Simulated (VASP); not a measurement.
Wanted: the native input for a VASP 6.6.1 run.

```
Task                   : single point
Functional             : LDA
Potentials or basis    : VASP PAW LDA potentials, release 64 (H, Si, Cl)
Cutoff                 : 400 eV
k mesh                 : 2 × 2 × 1
Occupations            : gaussian, width 0.05 eV
Spin                   : no spin polarisation
Dipole correction      : no
Further INCAR settings : LREAL = Auto; ALGO = Normal; EDIFF = 1e-06; NBANDS = 82; NELMDL = -8
```

The structure of Si21H8Cl4 lies in POSCAR:

```
Si21H8Cl4
1.0
    7.6791800000      0.0000000000      0.0000000000
    0.0000000000      7.6791800000      0.0000000000
    0.0000000000      0.0000000000     20.2555000000
H Si Cl
8 21 4
Direct
    0.4093920184      0.0000000000      0.0493693071
    0.0906079816      0.0000000000      0.0493693071
    0.9093920184      0.0000000000      0.0493693071
    0.5906079816      0.0000000000      0.0493693071
    0.4093920184      0.5000000000      0.0493693071
    0.0906079816      0.5000000000      0.0493693071
    0.9093920184      0.5000000000      0.0493693071
    0.5906079816      0.5000000000      0.0493693071
    0.2500000000      0.0000000000      0.0920984424
    0.7500000000      0.0000000000      0.0920984424
    0.2500000000      0.5000000000      0.0920984424
    0.7500000000      0.5000000000      0.0920984424
    0.2541824778      0.2495575048      0.1548949174
    0.7458042395      0.2496430608      0.1548988176
    0.2529969346      0.7506038405      0.1600071092
    0.7471808188      0.7506392610      0.1600151564
   -0.0000324253      0.2353407525      0.2150121695
    0.4999942702      0.2612694324      0.2224506924
    0.0001274876      0.7523747327      0.2251329762
    0.5000721431      0.7514031446      0.2310402113
    0.0000903742      0.0042873067      0.2920498136
    0.4999519480      0.0163036939      0.2899035817
    0.0001199347      0.4837580315      0.2766536496
    0.5000639391      0.4973309650      0.2999765989
    0.2503367547      0.1000338578      0.3475232406
    0.7496937173      0.0999907542      0.3474390166
    0.2282625228      0.4075471600      0.3470691911
    0.7718943950      0.4074812675      0.3470063440
   -0.0000836027      0.4720250079      0.4234679963
    0.2713975971      0.0421974742      0.4467186690
   -0.0006146490      0.7389831987      0.4295813483
   -0.2716891647      0.0424896929      0.4466636716
   -0.0002054907      0.3798518852      0.5180379156
```

The input as run:

INCAR

```
SYSTEM = Si21H8Cl4
PREC = Accurate
ENCUT = 400
EDIFF = 1E-6
ISMEAR = 0
SIGMA = 0.05
LREAL = Auto
LASPH = .TRUE.
NELM = 120
ALGO = Normal
ISIF = 2
LWAVE = .FALSE.
LCHARG = .TRUE.
LELF = .TRUE.
LVHAR = .TRUE.
NBANDS = 82
GGA_COMPAT = .FALSE.
NELMDL = -8
```

KPOINTS

```
regular mesh
0
G
  2 2 1
  0 0 0
```

Potentials or basis: VASP PAW LDA potentials, release 64 (H, Si, Cl).

Command:

```sh
$ cat potpaw_LDA.64/H/POTCAR potpaw_LDA.64/Si/POTCAR potpaw_LDA.64/Cl/POTCAR > POTCAR
$ mpirun -np 1 vasp_std > vasp.out
```

Results of the run:

The largest force is 0.501 eV/Å and the band gap on the k mesh is 1.15 eV (least direct gap 1.26 eV).

Caveat: there is no dipole correction, which matters where the two faces differ.

Run time: 23 min on 1 thread of Oxide Virtual Turin-like Processor (shared host), peak memory 0.59 GiB.
